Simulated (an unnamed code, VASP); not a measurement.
# GaP: VASP beside the unnamed code

```
Ga P
1.0
     0.00000    2.75256    2.75256
     2.75256    0.00000    2.75256
     2.75256    2.75256    0.00000
Ga P
1 1
Direct
  0.00000 0.00000 0.00000
  0.75000 0.75000 0.75000
```

Alike in both runs: task single point; functional PBE; k mesh 8 × 8 × 8; occupations gaussian, width 0.01 eV; no spin polarisation.

|  | VASP | unnamed code |
| --- | --- | --- |
| version | VASP 6.6.1 | unnamed code |
| potentials or method | VASP PAW PBE potentials, release 64 (Ga_d, P) | scalar-relativistic, plane waves, PAW |
| plane-wave cutoff (eV) | 500 | 420 |
| valence electrons in the cell | 18 | 18 |

```tsv
	VASP	unnamed code	unnamed code less VASP
gap on the k mesh at the Fermi level (eV)	1.58	1.58	+0.003
least direct gap on the mesh (eV)	1.58	1.58	+0.003
pressure (GPa)	0.0	0.0	+0.08
```

Cost of the runs:

- unnamed code: 1.5 s of wall time on 4 threads of an Arm Neoverse V1, started by `dft run input.yaml --threads 4 --pin off --max-ram 8192MiB --backend cpu --events-out ev --progress --plain --runs-dir out`.

Each time is that of a single run on a host shared with other jobs, which can slow it. A time includes anything else that the run computed. The unnamed code was a development build.
